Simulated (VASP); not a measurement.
Input of a VASP 6.6.1 run:

The input INCAR:

```
SYSTEM = ScF3
ALGO = Normal ; EDIFF = 1E-6
ENCUT = 600 ; GGA_COMPAT = .False.
ISIF = 2 ; ISMEAR = 0
LASPH = .True. ; LCHARG = .False.
LREAL = .False. ; LWAVE = .False.
NBANDS = 24 ; NELM = 120
PREC = Accurate ; SIGMA = 0.01
```

KPOINTS

```
k-points
0
Gamma
  6 6 6
  0 0 0
```

The input POSCAR:

```
ScF3
1.0
    3.9787303386      0.0000000000      0.0000000000
    0.0000000000      3.9787303386      0.0000000000
    0.0000000000      0.0000000000      3.9787303386
Sc F
1 3
Direct
    0.0000000000      0.0000000000      0.0000000000
    0.5000000000      0.0000000000      0.0000000000
    0.0000000000      0.5000000000      0.0000000000
    0.0000000000      0.0000000000      0.5000000000
```

Potentials or basis: VASP PAW LDA potentials, release 64 (Sc_sv, F).

Command:

```console
$ cat potpaw_LDA.64/Sc_sv/POTCAR potpaw_LDA.64/F/POTCAR > POTCAR
$ mpirun -np 1 vasp_std > vasp.out
```

(1) Predict the band gap on the k mesh.

(2) What does it give for the pressure?

Answers

(1) 6.31 eV (least direct gap 6.85 eV).

(2) 0.2 GPa.

Run time: the LDA single point behind this (4 atoms in its input) needed 23 s (wall time) on one MPI rank of Intel Xeon 8481C. The host was shared, so the time is rough.
